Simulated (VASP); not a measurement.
## As: single point with LDA

As:

```xyz
4
Lattice="1.8564 -5.3778 0.0000 1.8564 5.3778 0.0000 0.0000 0.0000 4.2240" Properties=species:S:1:pos:R:3 pbc="T T T"
As    1.8564    4.1657    3.9947
As    1.8564   -1.2121    2.3413
As    1.8564   -4.1657    0.2293
As    1.8564    1.2121    1.8827
```

- Program: VASP 6.6.1
- Task: single point
- Functional: LDA
- Potentials or basis: VASP PAW LDA potentials, release 64 (As)
- Cutoff: 520 eV
- k mesh: 12 × 12 × 10
- Occupations: fermi-dirac, width 0.1 eV
- Spin: no spin polarisation

The pressure is 0.5 GPa. The largest force is 0.087 eV/Å. The band gap on the k mesh is zero (bands 10 and 11 overlap by 0.52 eV).

Forces in eV/Å, atoms in the order of the input:
```
As   0.000 -0.065  0.057
As   0.000 -0.065 -0.057
As   0.000  0.065 -0.057
As   0.000  0.065  0.057
```

Stress tensor (GPa, compression positive):
```
0.41 0.00 0.00
0.00 0.57 0.00
0.00 0.00 0.42
```

Levels at points of the mesh, in eV from the Fermi level:
```
           k point  band 7  band 8  band 9  band 10  band 11  band 12  band 13  band 14
(0.00, 0.00, 0.00)   -3.42   -2.35   -2.04    -0.83     1.94     2.46     2.50     3.74
(0.50, 0.00, 0.00)   -2.35   -2.35   -2.12    -2.12     0.79     0.79     1.28     1.28
(0.50, 0.50, 0.00)   -3.90   -1.74   -1.54    -0.56     0.03     1.96     2.34     3.27
(0.00, 0.00, 0.50)   -2.16   -2.16   -0.54    -0.54     0.84     0.84     1.59     1.59
(0.50, 0.00, 0.50)   -4.86   -4.86   -1.87    -1.87     1.93     1.93     5.42     5.42
(0.50, 0.50, 0.50)   -1.69   -1.69   -1.14    -1.14     1.39     1.39     1.87     1.87
```

It took 3.6 min on 1 thread of Intel(R) Xeon(R) 6975P-C (Granite Rapids), with other jobs on the host, peak memory 0.4 GiB.
